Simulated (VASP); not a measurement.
# GaCu6Si (P1) in VASP: further runs

Runs on GaCu6Si. Level: PBE. Tasks: single point.

Program: VASP 6.6.1. These are calculated values, not measurements. Logs are shortened: lines on timing, memory, paths and dates and some standing lists are left out, and cuts for length are marked.

### 1 The cell of the first run

The typed cell holds 16 atoms: a = 5.037 Å, b = 6.218 Å, c = 6.409 Å, α = 94.12°, β = 89.70°, γ = 93.97°.

### 2 Single point, PBE

The input, INCAR:

```
SYSTEM = GaCu6Si
PREC = Accurate
ENCUT = 520
EDIFF = 1E-6
ISMEAR = 0
SIGMA = 0.1
LREAL = Auto
LASPH = .TRUE.
NELM = 60
ALGO = Fast
ISIF = 2
LWAVE = .FALSE.
LCHARG = .FALSE.
GGA = PE
NBANDS = 97
ISYM = 0
```

The input, KPOINTS:

```
Automatic mesh
0
Gamma
  2 2 2
  0.5 0.5 0.5
```

The input, POSCAR:

```
GaCu6Si
1.0
    5.0331777649     -0.1927287998      0.0110351164
   -0.1927287998      6.2110109464     -0.2270415322
    0.0110351164     -0.2270415322      6.4045588204
Si Cu Ga
2 12 2
Direct
   -0.0126488034      0.9549792067      0.5210520979
    0.2532598104      0.7070741770      0.8266407013
    1.0190044506      0.0475137459      0.9516826130
    0.5110963680      1.0420297084      0.9615094152
   -0.0072995382      0.4544026688      0.0477505224
    0.2359097956      0.1964958225      0.2942548082
    0.4894622805      0.4517872028      0.0327354751
    0.4776177155     -0.0595535712      0.5579844444
    0.7381663603      0.1966189529      0.2960708129
    1.0076117991      0.5535498260      0.4627547317
    0.2589614994      0.7976970704      0.2064947208
    0.2491365252      0.2987221917      0.6952803979
    0.7618394658      0.7975870242      0.2028884180
    0.7597176403      0.7149571222      0.7878196356
    0.5047134988      0.5346617017      0.4216200901
    0.7510527351      0.2892152112      0.7185368562
```

Potentials or basis: VASP PAW PBE potentials, release 64 (Si, Cu, Ga_d).

The run is started by

```console
> cat potpaw_PBE.64/Si/POTCAR potpaw_PBE.64/Cu/POTCAR potpaw_PBE.64/Ga_d/POTCAR > POTCAR
> mpirun -np 1 vasp_std > vasp.out
```

OUTCAR:

```text
SYSTEM = GaCu6Si
   PREC = Accurate
   ENCUT = 520
   EDIFF = 1E-6
   ISMEAR = 0
   LREAL = Auto
   LASPH = .TRUE.
   NELM = 60
   ISIF = 2
   GGA = PE
   ISYM = 0

 ion  position               nearest neighbor table
   1  0.987  0.955  0.521-   6 2.44  13 2.45   8 2.49  10 2.51   9 2.55  14 2.56   8 2.57  11 2.60
                            12 2.61  16 2.70   3 2.78   2 2.96
   2  0.253  0.707  0.827-  11 2.46   4 2.48   5 2.49   7 2.50  14 2.50   8 2.54  14 2.56   3 2.57
                            12 2.62  10 2.73   1 2.96
   3  0.019  0.048  0.952-   4 2.48  14 2.53   6 2.54   4 2.56  12 2.57   2 2.57   5 2.57  13 2.60
                            16 2.63  11 2.68   9 2.75   1 2.78
   4  0.511  0.042  0.962-   2 2.48   3 2.48  16 2.51   9 2.53  11 2.54   3 2.56   7 2.57   8 2.62
                            13 2.63  14 2.64   6 2.69
   5  0.993  0.454  0.048-   2 2.49   7 2.50   7 2.54  16 2.56   3 2.57  11 2.59   9 2.61  13 2.63
                            10 2.69   6 2.69  14 2.73  12 2.75
   6  0.236  0.196  0.294-   1 2.44   9 2.51  15 2.51  11 2.51   9 2.53   3 2.54  12 2.60   7 2.65
                             5 2.69   4 2.69  10 2.72   8 2.75
   7  0.489  0.452  0.033-   2 2.50   5 2.50  15 2.51   5 2.54   4 2.57  12 2.57  16 2.58  13 2.64
                            14 2.65   6 2.65  11 2.68   9 2.76
   8  0.478  0.940  0.558-   1 2.49   2 2.54   1 2.57  11 2.58  14 2.60   4 2.62  15 2.62  16 2.63
                            12 2.67   9 2.67   6 2.75
   9  0.738  0.197  0.296-   6 2.51  13 2.52   6 2.53   4 2.53   1 2.55  15 2.56   5 2.61   8 2.67
                            10 2.68  16 2.73   3 2.75   7 2.76
  10  0.008  0.554  0.463-   1 2.51  15 2.53  15 2.54  11 2.58  14 2.60  12 2.61  16 2.67   9 2.68
                             5 2.69  13 2.69   6 2.72   2 2.73
  11  0.259  0.798  0.206-   2 2.46  13 2.50   6 2.51  13 2.53   4 2.54  10 2.58   8 2.58   5 2.59
                            15 2.59   1 2.60   3 2.68   7 2.68
  12  0.249  0.299  0.695-  16 2.51  16 2.54   3 2.57   7 2.57   6 2.60   1 2.61  10 2.61   2 2.62
                            15 2.64   8 2.67   5 2.75
  13  0.762  0.798  0.203-   1 2.45  11 2.50  15 2.52   9 2.52  11 2.53   3 2.60   5 2.63   4 2.63
                             7 2.64  14 2.67  10 2.69
  14  0.760  0.715  0.788-   2 2.50   3 2.53   2 2.56   1 2.56   8 2.60  10 2.60   4 2.64  16 2.65
                             7 2.65  13 2.67   5 2.73  15 2.80
  15  0.505  0.535  0.422-   6 2.51   7 2.51  13 2.52  10 2.53  10 2.54   9 2.56  11 2.59   8 2.62
                            12 2.64  14 2.80  16 2.86
  16  0.751  0.289  0.719-  12 2.51   4 2.51  12 2.54   5 2.56   7 2.58   3 2.63   8 2.63  14 2.65
                            10 2.67   1 2.70   9 2.73  15 2.86

IMPORTANT INFORMATION: All symmetrisations will be switched off!
NOSYMM: (Re-)initialisation of all symmetry stuff for point group C_1.

----------------------------------------------------------------------------------------

                                     Primitive cell

  volume of cell :     199.7166

  direct lattice vectors                    reciprocal lattice vectors
     5.033177765 -0.192728800  0.011035116     0.198918090  0.006167929 -0.000124085
    -0.192728800  6.211010946 -0.227041532     0.006167929  0.161404547  0.005711162
     0.011035116 -0.227041532  6.404558820    -0.000124085  0.005711162  0.156341454

  length of vectors
     5.036878456  6.218146768  6.408591367     0.199013731  0.161623292  0.156445783

  position of ions in fractional coordinates (direct lattice)
     0.987351197  0.954979207  0.521052098
     0.253259810  0.707074177  0.826640701
     0.019004451  0.047513746  0.951682613
     0.511096368  0.042029708  0.961509415
     0.992700462  0.454402669  0.047750522
     0.235909796  0.196495822  0.294254808
[... 8 lines left out ...]
     0.504713499  0.534661702  0.421620090
     0.751052735  0.289215211  0.718536856

  ion indices of the primitive-cell ions
   primitive index   ion index
                 1           1
                 2           2
                 3           3
                 4           4
                 5           5
                 6           6
[... 8 lines left out ...]
                15          15
                16          16

----------------------------------------------------------------------------------------

 KPOINTS: Automatic mesh

Automatic generation of k-mesh.
 Grid dimensions read from file:
 generate k-points for:    2    2    2

 Generating k-lattice:

  Cartesian coordinates                     Fractional coordinates (reciprocal lattice)
     0.099459045  0.003083964 -0.000062042     0.500000000 -0.000000000  0.000000000
     0.003083964  0.080702274  0.002855581    -0.000000000  0.500000000  0.000000000
    -0.000062042  0.002855581  0.078170727     0.000000000  0.000000000  0.500000000

  Length of vectors
     0.099506866  0.080811646  0.078222892

  Shift w.r.t. Gamma in fractional coordinates (k-lattice)
     0.500000000  0.500000000  0.500000000

 Subroutine IBZKPT returns following result:
 ===========================================

 Found      4 irreducible k-points:

 Following reciprocal coordinates:
            Coordinates               Weight
  0.250000  0.250000  0.250000      2.000000
 -0.250000  0.250000  0.250000      2.000000
  0.250000 -0.250000  0.250000      2.000000
 -0.250000 -0.250000  0.250000      2.000000
   k-points           NKPTS =      4   k-points in BZ     NKDIM =      4   number of bands    NBANDS=     97
   number of dos      NEDOS =    301   number of ions     NIONS =     16
   total plane-waves  NPLWV =  92160
   dimension x,y,z NGX =    40 NGY =   48 NGZ =   48
   dimension x,y,z NGXF=    80 NGYF=   96 NGZF=   96
   ions per type =               2  12   2
   NGX,Y,Z   is equivalent  to a cutoff of  13.20, 12.83, 12.45 a.u.
   NGXF,Y,Z  is equivalent  to a cutoff of  26.40, 25.67, 24.90 a.u.
 SYSTEM =  GaCu6Si
   PREC   = accura    normal or accurate (medium, high low for compatibility)
   ISTART =      0    job   : 0-new  1-cont  2-samecut
   ICHARG =      2    charge: 1-file 2-atom 10-const
   ISPIN  =      1    spin polarized calculation?
   LNONCOLLINEAR =      F non collinear calculations
   LSORBIT =      F    spin-orbit coupling
   LASPH  =      T    aspherical Exc in radial PAW
   ENCUT  =  520.0 eV  38.22 Ry    6.18 a.u.   9.37 11.56 11.92*2*pi/ulx,y,z
   NELM   =     60;   NELMIN=  2; NELMDL= -5     # of ELM steps
   EDIFF  = 0.1E-05   stopping-criterion for ELM
   LREAL  =      T    real-space projection
   EDIFFG = 0.1E-04   stopping-criterion for IOM
   NSW    =      0    number of steps for IOM
   IBRION =     -1    ionic relax: 0-MD 1-quasi-New 2-CG
   NFREE  =      0    steps in history (QN), initial steepest desc. (CG)
   ISIF   =      2    stress and relaxation
   ISYM   =      0    0-nonsym 1-usesym 2-fastsym
   POTIM  = 0.5000    time-step for ionic-motion
   TEBEG  =    0.0;   TEEND  =   0.0 temperature during run
   PSTRESS=    0.0 pullay stress
   NELECT =     166.0000    total number of electrons
   NUPDOWN=      -1.0000    fix difference up-down
   EMIN   =  10.00;   EMAX   =-10.00  energy-range for DOS
   EFERMI =   0.00;   METHOD = LEGACY
   ISMEAR =     0;   SIGMA  =   0.10  broadening in eV -4-tet -1-fermi 0-gaus
   EFERMI_NEDOS =   21; number of points for ismear=-14 and -15
   IALGO  =     68    algorithm
   IMIX   =      4    mixing-type and parameters
     AMIX     =   0.40;   BMIX     =  1.00
     AMIX_MAG =   1.60;   BMIX_MAG =  1.00
  volume/ion in A,a.u.               =      12.48        84.23
  Fermi-wavevector in a.u.,A,eV,Ry     =   1.539239  2.908741 32.235710  2.369258
  Thomas-Fermi vector in A             =   2.645495
   LORBIT       =      0    0 simple, 1 ext, 2 COOP (PROOUT), +10 PAW based schemes
   GGA     = PE    functional components
   LHFCALC =     F    Hartree Fock is set to
   AEXX    =    0.0000 exact exchange contribution
   IVDW    =     0    specifies the selected vdW correction
   LEPSILON=     F    determine dielectric tensor
   LRPA    =     F    only Hartree local field effects (RPA)
 non-spin polarized calculation
 RMM-DIIS sequential band-by-band and
 Gauss-broadening in eV      SIGMA  =   0.10
  energy-cutoff  :      520.00
  volume of cell :      199.72
 maximum number of plane-waves:      5383
 NGX is ok and might be reduce to    40

 number of electron     165.9999980 magnetization

 Free energy of the ion-electron system (eV)
  ---------------------------------------------------
  ext. energy  EPLUGINS =         0.00000000
  ---------------------------------------------------
  free energy    TOTEN  =       -62.07280914 eV

  energy without entropy =      -62.07275753  energy(sigma->0) =      -62.07278334

 E-fermi :   8.2766     XC(G=0): -12.4560

 val. band max:        8.0178285957   @ k =  -0.2500   0.2500   0.2500
 cond. band min:       8.5367418018   @ k =  -0.2500   0.2500   0.2500
 fundamental gap:      0.5189132061
 Fermi energy:         8.2765705237

 k-point     1 :       0.2500    0.2500    0.2500
  band No.  band energies     occupation
      1      -6.9054      2.00000
      2      -6.8813      2.00000
      3      -6.8710      2.00000
      4      -6.8490      2.00000
      5      -6.8409      2.00000
      6      -6.8319      2.00000
[... 87 lines left out ...]
     94      12.7106      0.00000
     95      13.3904      0.00000

 k-point     2 :      -0.2500    0.2500    0.2500
  band No.  band energies     occupation
      1      -6.9052      2.00000
      2      -6.8811      2.00000
      3      -6.8712      2.00000
      4      -6.8494      2.00000
      5      -6.8409      2.00000
      6      -6.8322      2.00000
[... 87 lines left out ...]
     94      12.8583      0.00000
     95      13.0921      0.00000

 k-point     3 :       0.2500   -0.2500    0.2500
  band No.  band energies     occupation
      1      -6.9055      2.00000
      2      -6.8814      2.00000
      3      -6.8714      2.00000
      4      -6.8493      2.00000
      5      -6.8405      2.00000
      6      -6.8321      2.00000
[... 87 lines left out ...]
     94      12.6618      0.00000
     95      13.0462      0.00000

 k-point     4 :      -0.2500   -0.2500    0.2500
  band No.  band energies     occupation
      1      -6.9050      2.00000
      2      -6.8812      2.00000
      3      -6.8710      2.00000
      4      -6.8490      2.00000
      5      -6.8407      2.00000
      6      -6.8325      2.00000
[... 87 lines left out ...]
     94      12.5263      0.00000
     95      12.7550      0.00000
 [bands above 95 left out]

------------------------ aborting loop because EDIFF is reached ----------------------------------------

  FORCE on cell =-STRESS in cart. coord.  units (eV):
  Direction    XX          YY          ZZ          XY          YZ          ZX
  --------------------------------------------------------------------------------------
  -------------------------------------------------------------------------------------
  Total        0.6401589      0.6297968      0.6060992     -0.0085641     -0.0095044     -0.0071588
  in kB        5.1355181      5.0523906      4.8622830     -0.0687035     -0.0762467     -0.0574297
  external PRESSURE =       5.0167306 kB  Pullay stress =       0.0000000 kB

 VOLUME and BASIS-vectors are now :
 -----------------------------------------------------------------------------
  energy-cutoff  :      520.00
  volume of cell :      199.72
      direct lattice vectors                 reciprocal lattice vectors
     5.033177765 -0.192728800  0.011035116     0.198918090  0.006167929 -0.000124085
    -0.192728800  6.211010946 -0.227041532     0.006167929  0.161404547  0.005711162
     0.011035116 -0.227041532  6.404558820    -0.000124085  0.005711162  0.156341454

 POSITION                                       TOTAL-FORCE (eV/Angst)
 -----------------------------------------------------------------------------------
      4.79121      5.62279      3.13118        -0.011863      0.010584      0.016457
      1.14755      4.15515      5.13653         0.000575      0.009198     -0.015446
      0.09700      0.07537      6.08453         0.001328      0.003964      0.002037
      2.57495     -0.05576      6.15414         0.002606      0.002265      0.006527
      4.90939      2.62014      0.21361        -0.003428     -0.008644      0.007746
      1.15275      1.10816      1.84256         0.002976     -0.000328     -0.015032
[... 8 lines left out ...]
      2.44192      3.12779      2.58447         0.000785     -0.013803      0.021150
      3.73237      1.48843      4.54454         0.013302     -0.006101     -0.026304
 -----------------------------------------------------------------------------------
    total drift:                               -0.000574      0.000680     -0.002345

  FREE ENERGIE OF THE ION-ELECTRON SYSTEM (eV)
  ---------------------------------------------------
  free  energy   TOTEN  =       -62.0728091384 eV

  energy  without entropy=      -62.0727575329  energy(sigma->0) =      -62.07278334
```

It took 1.7 min on 1 thread of Intel Xeon 6975P-C (Granite Rapids), shared host; peak memory 0.33 GiB.

What came out:

- Free energy: -62.0728 eV
- Pressure: 0.5 GPa
- Largest force: 0.030 eV/Å
- Band gap on the k mesh: zero (bands 83 and 84 overlap by 0.54 eV)

Forces on the atoms (eV/Å):
```
Si  -0.012  0.011  0.016
Si   0.001  0.009 -0.015
Cu   0.001  0.004  0.002
Cu   0.003  0.002  0.007
Cu  -0.003 -0.009  0.008
Cu   0.003  0.000 -0.015
Cu  -0.006 -0.007  0.015
Cu  -0.004 -0.002  0.001
Cu   0.001  0.000 -0.003
Cu   0.000 -0.005  0.005
Cu  -0.002  0.005 -0.003
Cu   0.010  0.000  0.003
Cu   0.005  0.008 -0.007
Cu  -0.010  0.002 -0.008
Ga   0.001 -0.014  0.021
Ga   0.013 -0.006 -0.026
```

Caveat: the k points lie up to 0.63 Å⁻¹ apart, too coarse for converged energies and pressures of a metal.

### 3 Single point, PBE

The input, INCAR:

```
  ALGO = Fast
  EDIFF = 1E-7
  ENCUT = 520
  GGA = PE
  ISIF = 2
  ISMEAR = 0
  ISYM = 0
  LASPH = T
  LCHARG = T
  LELF = T
  LREAL = Auto
  LVHAR = T
  LWAVE = F
  NBANDS = 97
  NELM = 60
  PREC = Accurate
  SIGMA = 0.1
```

The input, KPOINTS:

```
k-points
0
Gamma
  4 4 3
```

The input, POSCAR:

```
GaCu6Si
1.0
    5.2426570723     -0.0703095214      0.0118125198
   -0.0531598894      6.1222015574     -0.2082817567
    0.0079767017     -0.2109560830      6.2224101250
Si Cu Ga
2 12 2
Direct
    1.0016224876      0.9562922191      0.5265172085
    0.2573474151      0.7046717818      0.8103171228
    0.0085347320      0.0370692128      0.9491907924
    0.4995622902      0.0363117700      0.9621962273
    1.0000100335      0.4580476978      0.0430349166
    0.2451497634      0.2046002862      0.2902493467
    0.4976399157      0.4565318240      0.0373321095
    0.4880421852      0.9530106123      0.5469324360
    0.7499287454      0.2018349348      0.2926535702
    0.0037577965      0.5465964305      0.4639382793
    0.2470281360      0.7951159691      0.2058053324
    0.2447718471      0.2927571653      0.7037716638
    0.7542833005      0.7937229734      0.2089972468
    0.7550972823      0.7149320517      0.7851542901
    0.4986534381      0.5393515705      0.4392765161
    0.7461722344      0.2868915618      0.7197086823
```

Potentials or basis: VASP PAW PBE potentials, release 64 (Si, Cu, Ga_d).

The run is started by

```console
> cat potpaw_PBE.64/Si/POTCAR potpaw_PBE.64/Cu/POTCAR potpaw_PBE.64/Ga_d/POTCAR > POTCAR
> mpirun -np 1 vasp_std > vasp.out
```

It took 8.9 min on 1 thread of Intel Xeon 6975P-C (Granite Rapids), shared host; peak memory 0.48 GiB.

It converged, with:

- Free energy: -62.1067 eV
- Pressure: 0.4 GPa
- Largest force: 0.029 eV/Å
- Band gap on the k mesh: zero (bands 83 and 84 overlap by 1.16 eV)

Forces in eV/Å, atoms in the order of the input:
```
Si   0.010 -0.002  0.027
Si  -0.004  0.004 -0.019
Cu   0.006  0.003 -0.002
Cu  -0.003  0.003  0.004
Cu  -0.002  0.001  0.005
Cu  -0.001 -0.008 -0.003
Cu  -0.007 -0.005 -0.005
Cu  -0.002  0.001 -0.006
Cu  -0.002  0.001 -0.001
Cu  -0.003  0.005 -0.005
Cu   0.001  0.011  0.002
Cu   0.002 -0.001  0.003
Cu  -0.001  0.000 -0.001
Cu   0.001 -0.006  0.002
Ga   0.001 -0.001  0.021
Ga   0.002 -0.007 -0.022
```

Stress tensor (GPa, compression positive):
```
0.42 0.01 0.01
0.01 0.41 0.00
0.01 0.00 0.50
```

Levels at points of the mesh, in eV from the Fermi level:
| k point | band 79 | band 80 | band 81 | band 82 | band 83 | band 84 | band 85 | band 86 | band 87 | band 88 |
| --- | --- | --- | --- | --- | --- | --- | --- | --- | --- | --- |
| (0.00, 0.00, 0.00) | -1.75 | -1.56 | -1.31 | -1.00 | -0.87 | -0.58 | 0.73 | 0.99 | 1.74 | 1.82 |
| (0.50, 0.00, 0.00) | -1.92 | -1.91 | -0.50 | -0.27 | -0.09 | 0.11 | 0.24 | 0.56 | 1.45 | 1.70 |
| (0.00, 0.50, 0.00) | -1.55 | -1.50 | -0.48 | -0.38 | -0.02 | 0.10 | 0.30 | 0.47 | 1.68 | 1.85 |
| (0.50, 0.50, 0.00) | -1.46 | -1.35 | -1.15 | -1.09 | 0.13 | 0.48 | 0.82 | 0.96 | 2.72 | 3.32 |

The gap in the log of VASP goes by the Fermi energy; the results here count the filled bands.